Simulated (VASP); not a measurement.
Runs of VASP 6.6.1 on Sr. The structure is that of space group Fm-3m (No. 225), or close to it. The cells are those of the table. 

```csv
cell,k mesh,gap on the mesh (eV),pressure (GPa)
"a = 4.326 Å, angles 60.0°, 1 atom",15 × 15 × 15,none,-0.4
"a = 4.381 Å, angles 60.0°, 1 atom",15 × 15 × 15,none,-0.8
"a = 4.270 Å, angles 60.0°, 1 atom",9 × 9 × 9,-,(b)
"a = 4.092 Å, angles 60.0°, 1 atom",15 × 15 × 15,-,(a)
"a = 4.434 Å, angles 60.0°, 1 atom",15 × 15 × 15,none,-1.1
```

Alike in all rows: task single point; level PBE; potentials or basis VASP PAW PBE potentials, release 64 (Sr_sv); no spin polarisation; cutoff (eV) 520; smearing fermi-dirac 0.1 eV.

**Question.** Fill in the values left out.

**Answer.** (a) 1.9; (b) 0.0.

A k mesh can miss the band edges, and the runs leave out spin-orbit coupling on Sr.

A gap of «none» marks levels without a gap at the run's occupations.

Cost: 5 timed runs behind this (PBE single point) took 5.8 to 40 s of wall time each (median 24 s), on one MPI rank of Intel Xeon 8481C. Launch command: `mpirun -np 1 vasp_std > vasp.out`. The hosts were shared, so the times are rough.
